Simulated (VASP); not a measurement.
Set up this calculation in VASP 6.6.1, as the native input.

* Task: single point
* Functional: PBE
* Potentials or basis: VASP PAW PBE potentials, release 64 (Ba_sv, S)
* Cutoff: 500 eV
* k mesh: 6 × 6 × 2
* Occupations: gaussian, width 0.01 eV
* Spin: no spin polarisation
* Dipole correction: no
* Further INCAR settings: ALGO = Normal; EDIFF = 1e-06; NBANDS = 24

The structure of BaS lies in POSCAR:

```
BaS
1.0
    4.4421900034      0.0000000000      0.0000000000
   -2.2210950017      3.8470493913      0.0000000000
    0.0000000000      0.0000000000      7.7894608803
Ba S
2 2
Direct
    0.0000000000      0.0000000000      0.0000000000
    0.0000000000      0.0000000000      0.5000000000
    0.3333333333      0.6666666667      0.2500000000
    0.6666666667      0.3333333333      0.7500000000
```

The input as run:

INCAR

```
ALGO = Normal
EDIFF = 1E-6
ENCUT = 500
GGA = PE
GGA_COMPAT = False
ISIF = 2
ISMEAR = 0
LASPH = True
LCHARG = True
LELF = True
LREAL = False
LVHAR = True
LWAVE = False
NBANDS = 24
NELM = 120
PREC = Accurate
SIGMA = 0.01
```

KPOINTS

```
k-points
0
Gamma
  6 6 2
```

Potentials or basis: VASP PAW PBE potentials, release 64 (Ba_sv, S).

Command:

```console
$ cat potpaw_PBE.64/Ba_sv/POTCAR potpaw_PBE.64/S/POTCAR > POTCAR
$ mpirun -np 1 vasp_std > vasp.out
```

It gave:

The pressure is 0.8 GPa and the band gap on the k mesh is 2.32 eV.

Caveat: spin-orbit coupling is left out, which moves the levels of the heavy elements.

It took 68 s on 1 thread of Intel Xeon 8259CL (shared host), peak memory 0.21 GiB.
